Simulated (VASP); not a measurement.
# GdO (F-43m) in VASP: further runs

Runs on GdO. Level: PBE. Tasks: single point.

All numbers are computed with VASP 6.6.1; they aren't measurements. Logs are shortened: lines on timing, memory, paths and dates and some standing lists are left out, and cuts for length are marked.

**1. The cell of the first run**

Symmetry: F-43m, No. 216, cubic system. The conventional cell has a = 5.400 Å, b = 5.400 Å, c = 5.400 Å, α = 90.00°, β = 90.00°, γ = 90.00°. Within 3.1 Å of Gd (site symmetry -43m) lie 4 O at 2.34 Å. Within 3.1 Å of O (site symmetry -43m) lie 4 Gd at 2.34 Å.

**2. Single point, PBE**

Contents of INCAR:

```
ALGO = All ; EDIFF = 1E-6
ENCUT = 800 ; GGA = PE
GGA_COMPAT = False ; ISEARCH = 1
ISIF = 2 ; ISMEAR = -1
KPAR = 4 ; LASPH = True
LCHARG = False ; LMAXMIX = 6
LREAL = False ; LWAVE = False
NBANDS = 32 ; NELM = 300
PREC = Accurate ; SIGMA = 0.1
```

Contents of KPOINTS:

```
k-points
0
Gamma
  10 10 10
```

Contents of POSCAR:

```
GdO
1.0
    0.0000000000      5.4000000000      5.4000000000
    2.7000000000      0.0000000000      2.7000000000
    2.7000000000      2.7000000000      0.0000000000
Gd O
2 2
Direct
    0.0000000000      0.0000000000      0.0000000000
    0.5000000000      0.0000000000      0.0000000000
    0.1250000000      0.2500000000      0.2500000000
    0.6250000000      0.2500000000      0.2500000000
```

Potentials or basis: VASP PAW PBE potentials, release 64 (Gd, O).

On the command line:

```sh
$ cat potpaw_PBE.64/Gd/POTCAR potpaw_PBE.64/O/POTCAR > POTCAR
$ mpirun -np 4 vasp_std > vasp.out
```

OUTCAR:

```text
EDIFF = 1E-6
   ENCUT = 800
   GGA = PE
   ISIF = 2
   ISMEAR = -1
   LASPH = True
   LREAL = False
   NELM = 300
   PREC = Accurate

 ion  position               nearest neighbor table
   1  0.000  0.000  0.000-   3 2.34   4 2.34   3 2.34   3 2.34
   2  0.500  0.000  0.000-   4 2.34   3 2.34   4 2.34   4 2.34
   3  0.125  0.250  0.250-   1 2.34   1 2.34   1 2.34   2 2.34
   4  0.625  0.250  0.250-   2 2.34   2 2.34   1 2.34   2 2.34

  LATTYP: Found a trigonal (rhomboedric) cell.
 ALAT       =     6.6136223055
 COS(alpha) =     0.8333333333

  Lattice vectors:

 A1 = (   2.7000000000,  -2.7000000000,  -5.4000000000)
 A2 = (   5.4000000000,  -2.7000000000,  -2.7000000000)
 A3 = (   2.7000000000,  -5.4000000000,  -2.7000000000)

Analysis of symmetry for initial positions (statically):
=====================================================================
 Subroutine PRICEL returns following result:

  LATTYP: Found a face centered cubic cell.
 ALAT       =     5.4000000000

  Lattice vectors:

 A1 = (   0.0000000000,   2.7000000000,   2.7000000000)
 A2 = (   2.7000000000,   0.0000000000,   2.7000000000)
 A3 = (   2.7000000000,   2.7000000000,   0.0000000000)

   2 primitive cells build up your supercell.

 Routine SETGRP: Setting up the symmetry group for a
 trigonal (rhombohedral) supercell.

 Subroutine GETGRP returns: Found  6 space group operations
 (whereof  6 operations were pure point group operations)
 out of a pool of 12 trial point group operations.

The static configuration has the point symmetry C_3v.

Analysis of symmetry for dynamics (positions and initial velocities):
=====================================================================
 Subroutine PRICEL returns following result:

  LATTYP: Found a face centered cubic cell.
 ALAT       =     5.4000000000

  Lattice vectors:

 A1 = (   0.0000000000,   2.7000000000,   2.7000000000)
 A2 = (   2.7000000000,   0.0000000000,   2.7000000000)
 A3 = (   2.7000000000,   2.7000000000,   0.0000000000)

   2 primitive cells build up your supercell.

 Routine SETGRP: Setting up the symmetry group for a
 trigonal (rhombohedral) supercell.

 Subroutine GETGRP returns: Found  6 space group operations
 (whereof  6 operations were pure point group operations)
 out of a pool of 12 trial point group operations.

The dynamic configuration has the point symmetry C_3v.

[... 88 lines left out ...]
 SYSTEM =  unknown system
   PREC   = accura    normal or accurate (medium, high low for compatibility)
   ISTART =      0    job   : 0-new  1-cont  2-samecut
   ICHARG =      2    charge: 1-file 2-atom 10-const
   ISPIN  =      1    spin polarized calculation?
   LNONCOLLINEAR =      F non collinear calculations
   LSORBIT =      F    spin-orbit coupling
   LASPH  =      T    aspherical Exc in radial PAW
   ENCUT  =  800.0 eV  58.80 Ry    7.67 a.u.  17.61  8.81  8.81*2*pi/ulx,y,z
   NELM   =    300;   NELMIN=  2; NELMDL= -5     # of ELM steps
   EDIFF  = 0.1E-05   stopping-criterion for ELM
   LREAL  =      F    real-space projection
   EDIFFG = 0.1E-04   stopping-criterion for IOM
   NSW    =      0    number of steps for IOM
   IBRION =     -1    ionic relax: 0-MD 1-quasi-New 2-CG
   NFREE  =      0    steps in history (QN), initial steepest desc. (CG)
   ISIF   =      2    stress and relaxation
   ISYM   =      2    0-nonsym 1-usesym 2-fastsym
   POTIM  = 0.5000    time-step for ionic-motion
   TEBEG  =    0.0;   TEEND  =   0.0 temperature during run
   PSTRESS=    0.0 pullay stress
   NELECT =      48.0000    total number of electrons
   NUPDOWN=      -1.0000    fix difference up-down
   EMIN   =  10.00;   EMAX   =-10.00  energy-range for DOS
   EFERMI =   0.00;   METHOD = LEGACY
   ISMEAR =    -1;   SIGMA  =   0.10  broadening in eV -4-tet -1-fermi 0-gaus
   EFERMI_NEDOS =   21; number of points for ismear=-14 and -15
   IALGO  =     58    algorithm
   IMIX   =      4    mixing-type and parameters
     AMIX     =   0.40;   BMIX     =  1.00
     AMIX_MAG =   1.60;   BMIX_MAG =  1.00
  volume/ion in A,a.u.               =      19.68       132.83
  Fermi-wavevector in a.u.,A,eV,Ry     =   1.388156  2.623234 26.218100  1.926976
  Thomas-Fermi vector in A             =   2.512309
   LORBIT       =      0    0 simple, 1 ext, 2 COOP (PROOUT), +10 PAW based schemes
   GGA     = PE    functional components
   LHFCALC =     F    Hartree Fock is set to
   AEXX    =    0.0000 exact exchange contribution
   IVDW    =     0    specifies the selected vdW correction
   LEPSILON=     F    determine dielectric tensor
   LRPA    =     F    only Hartree local field effects (RPA)
 non-spin polarized calculation
  energy-cutoff  :      800.00
  volume of cell :       78.73
 maximum number of plane-waves:      4121
   NGX = 35   NGY = 17   NGZ = 17

 number of electron      47.9999997 magnetization

 Free energy of the ion-electron system (eV)
  ---------------------------------------------------
  ext. energy  EPLUGINS =         0.00000000
  ---------------------------------------------------
  free energy    TOTEN  =       -30.73561881 eV

  energy without entropy =      -29.16241304  energy(sigma->0) =      -29.94901592

 E-fermi :   3.5087     XC(G=0): -10.0345

 val. band max:        3.5084064326   @ k =   0.3000   0.2000   0.0000
 cond. band min:       3.5091503379   @ k =   0.1000   0.2000   0.1000
 fundamental gap:      0.0007439053
 Fermi energy:         3.5087172129

 k-point     1 :       0.0000    0.0000    0.0000
  band No.  band energies     occupation
      1     -38.7602      2.00000
      2     -38.7108      2.00000
      3     -18.0798      2.00000
      4     -16.7183      2.00000
      5     -16.7183      2.00000
      6     -16.6206      2.00000
[... 829 lines left out ...]
     31       5.2404      0.00000
     32       4.9345      0.00000

 [... further k-points ...]
[... 5 lines left out ...]
  --------------------------------------------------------------------------------------
  -------------------------------------------------------------------------------------
  Total       -1.7135362     -1.7135362     -1.7135362      0.0006344     -0.0006344      0.0006344
  in kB      -34.8700506    -34.8700506    -34.8700506      0.0129100     -0.0129100      0.0129100
  external PRESSURE =     -34.8700506 kB  Pullay stress =       0.0000000 kB

 VOLUME and BASIS-vectors are now :
 -----------------------------------------------------------------------------
  energy-cutoff  :      800.00
  volume of cell :       78.73
      direct lattice vectors                 reciprocal lattice vectors
     0.000000000  5.400000000  5.400000000    -0.092592593  0.092592593  0.092592593
     2.700000000  0.000000000  2.700000000     0.185185185 -0.185185185  0.185185185
     2.700000000  2.700000000  0.000000000     0.185185185  0.185185185 -0.185185185

 POSITION                                       TOTAL-FORCE (eV/Angst)
 -----------------------------------------------------------------------------------
      0.00000      0.00000      0.00000        -0.000079      0.000079      0.000079
      0.00000      2.70000      2.70000        -0.000079      0.000079      0.000079
      1.35000      1.35000      1.35000         0.000079     -0.000079     -0.000079
      1.35000      4.05000      4.05000         0.000079     -0.000079     -0.000079
 -----------------------------------------------------------------------------------
    total drift:                               -0.000119      0.000120      0.000120

  FREE ENERGIE OF THE ION-ELECTRON SYSTEM (eV)
  ---------------------------------------------------
  free  energy   TOTEN  =       -30.7356188055 eV

  energy  without entropy=      -29.1623780038  energy(sigma->0) =      -29.94899840
```

It took 12 min on 4 MPI ranks of Intel Xeon Platinum 8259CL at 2.50GHz (Skylake/Cascade Lake), shared host; peak memory 1.1 GiB.

Results:

* Free energy: -30.7356 eV
* Pressure: -3.5 GPa
* Band gap on the k mesh: zero (bands 24 and 25 overlap by 0.02 eV)

Levels at points of the mesh, in eV from the Fermi level:
```
           k point  band 21  band 22  band 23  band 24  band 25  band 26  band 27  band 28  band 29  band 30
(0.00, 0.00, 0.00)    -0.06    -0.06    -0.03    -0.03     0.02     0.02     0.08     0.08     0.08     0.09
(0.50, 0.00, 0.00)    -0.05    -0.05    -0.05    -0.05     0.07     0.07     0.07     0.07     0.09     0.09
(0.00, 0.50, 0.00)    -0.08    -0.05    -0.05    -0.03    -0.03     0.02     0.02     0.09     0.12     0.12
(0.50, 0.50, 0.00)    -0.06    -0.06    -0.04    -0.04    -0.02    -0.02     0.08     0.08     0.12     0.12
```

Caveat: the cell stands under tension; spin-orbit coupling is left out, which moves the levels of the heavy elements; the run has no spin polarisation; semilocal functionals describe open f shells poorly, which spoils levels, moments and volumes. With open d or f shells a metallic result of PBE can be an artefact of self-interaction; +U or a hybrid may open a gap.

**3. Single point, PBE, collinear spin, ferromagnetic start**

Contents of INCAR:

```
SYSTEM = GdO
PREC = Accurate
ENCUT = 520
EDIFF = 1E-6
ISMEAR = -1
SIGMA = 0.1
LREAL = .FALSE.
LASPH = .TRUE.
NELM = 150
ALGO = Normal
ISIF = 2
LWAVE = .FALSE.
LCHARG = .FALSE.
ISPIN = 2
MAGMOM = 7 7 0 0
LORBIT = 11
LMAXMIX = 6
GGA = PE
NBANDS = 36
```

Contents of KPOINTS:

```
regular mesh
0
G
  10 10 10
  0 0 0
```

POSCAR is that of step 2.

Potentials or basis: VASP PAW PBE potentials, release 64 (Gd, O).

On the command line:

```sh
$ cat potpaw_PBE.64/Gd/POTCAR potpaw_PBE.64/O/POTCAR > POTCAR
$ mpirun -np 1 vasp_std > vasp.out
```

OUTCAR:

```text
SYSTEM = GdO
   PREC = Accurate
   ENCUT = 520
   EDIFF = 1E-6
   ISMEAR = -1
   LREAL = .FALSE.
   LASPH = .TRUE.
   NELM = 150
   ISIF = 2
   ISPIN = 2
   LORBIT = 11
   GGA = PE

 ion  position               nearest neighbor table
   1  0.000  0.000  0.000-   3 2.34   4 2.34   3 2.34   3 2.34
   2  0.500  0.000  0.000-   4 2.34   3 2.34   4 2.34   4 2.34
   3  0.125  0.250  0.250-   1 2.34   1 2.34   1 2.34   2 2.34
   4  0.625  0.250  0.250-   2 2.34   2 2.34   1 2.34   2 2.34

  LATTYP: Found a trigonal (rhomboedric) cell.
 ALAT       =     6.6136223055
 COS(alpha) =     0.8333333333

  Lattice vectors:

 A1 = (   2.7000000000,  -2.7000000000,  -5.4000000000)
 A2 = (   5.4000000000,  -2.7000000000,  -2.7000000000)
 A3 = (   2.7000000000,  -5.4000000000,  -2.7000000000)

Analysis of symmetry for initial positions (statically):
[... 1170 lines left out ...]
      3     -17.8716      1.00000
      4     -16.4363      1.00000
      5     -16.4363      1.00000
      6     -16.3369      1.00000
[... 925 lines left out ...]
     35       7.4513      0.00000
     36       8.4200      0.00000

 [... further k-points ...]
[... 5 lines left out ...]
  --------------------------------------------------------------------------------------
  -------------------------------------------------------------------------------------
  Total       -0.1667013     -0.1667013     -0.1667013      0.0019666     -0.0019666      0.0019666
  in kB       -3.3923315     -3.3923315     -3.3923315      0.0400192     -0.0400192      0.0400192
  external PRESSURE =      -3.3923315 kB  Pullay stress =       0.0000000 kB

 VOLUME and BASIS-vectors are now :
 -----------------------------------------------------------------------------
  energy-cutoff  :      520.00
  volume of cell :       78.73
      direct lattice vectors                 reciprocal lattice vectors
     0.000000000  5.400000000  5.400000000    -0.092592593  0.092592593  0.092592593
     2.700000000  0.000000000  2.700000000     0.185185185 -0.185185185  0.185185185
     2.700000000  2.700000000  0.000000000     0.185185185  0.185185185 -0.185185185

 POSITION                                       TOTAL-FORCE (eV/Angst)
 -----------------------------------------------------------------------------------
      0.00000      0.00000      0.00000         0.000861     -0.000861     -0.000861
      0.00000      2.70000      2.70000         0.000861     -0.000861     -0.000861
      1.35000      1.35000      1.35000        -0.000861      0.000861      0.000861
      1.35000      4.05000      4.05000        -0.000861      0.000861      0.000861
 -----------------------------------------------------------------------------------
    total drift:                               -0.000006     -0.000001     -0.000001

  FREE ENERGIE OF THE ION-ELECTRON SYSTEM (eV)
  ---------------------------------------------------
  free  energy   TOTEN  =       -44.1670960363 eV

  energy  without entropy=      -44.0224175176  energy(sigma->0) =      -44.09475678

 total charge

# of ion       s       p       d       f       tot
--------------------------------------------------
    1        2.032   5.633   0.471   7.086  15.222
    2        2.032   5.633   0.471   7.086  15.222
    3        1.569   3.428   0.000   0.000   4.996
    4        1.569   3.428   0.000   0.000   4.996
--------------------------------------------------
tot          7.202  18.122   0.941  14.172  40.437

 magnetization (x)

# of ion       s       p       d       f       tot
--------------------------------------------------
    1        0.001  -0.056   0.172   6.728   6.845
    2        0.001  -0.056   0.172   6.728   6.845
    3        0.002  -0.020   0.000   0.000  -0.018
    4        0.002  -0.020   0.000   0.000  -0.018
--------------------------------------------------
tot          0.006  -0.152   0.344  13.456  13.655
```

OSZICAR:

```text
N       E                     dE             d eps       ncg     rms          rms(c)
DAV:   1     0.412509560898E+03    0.41251E+03   -0.17389E+04 24100   0.700E+03
[... 23 lines left out ...]
DAV:  25    -0.441672364064E+02    0.96879E-04   -0.86581E-05 28220   0.207E-01    0.266E+00
DAV:  26    -0.441671739340E+02    0.62472E-04   -0.52449E-05 29004   0.193E-01    0.193E+00
DAV:  27    -0.441671082495E+02    0.65685E-04   -0.69963E-05 27640   0.331E-01    0.133E+00
DAV:  28    -0.441670998979E+02    0.83515E-05   -0.72496E-05 29760   0.121E-01    0.111E+00
DAV:  29    -0.441670982012E+02    0.16967E-05   -0.18064E-05 20932   0.550E-02    0.997E-01
DAV:  30    -0.441670951036E+02    0.30976E-05   -0.60124E-06 13620   0.632E-02    0.869E-01
DAV:  31    -0.441670960363E+02   -0.93270E-06   -0.75528E-06 17908   0.295E-02
   1 F= -.44167096E+02 E0= -.44094757E+02  d E =-.144679E+00  mag=    15.0439
```

Wall time 30 min (1 thread of Oxide Virtual Turin-like, shared host); peak memory 0.58 GiB.

Results:

| Quantity | Value |
| --- | --- |
| Free energy | -44.1671 eV |
| Pressure | -0.3 GPa |
| Net moment | 15.04 μB per cell |
| Site moments | Gd +6.84; O -0.02 μB |
| Valence electrons inside the program's atomic spheres | Gd 15.22; O 5.00 |

Caveat: spin-orbit coupling is left out, which moves the levels of the heavy elements; semilocal functionals describe open f shells poorly, which spoils levels, moments and volumes. With open d or f shells a metallic result of PBE can be an artefact of self-interaction; +U or a hybrid may open a gap.
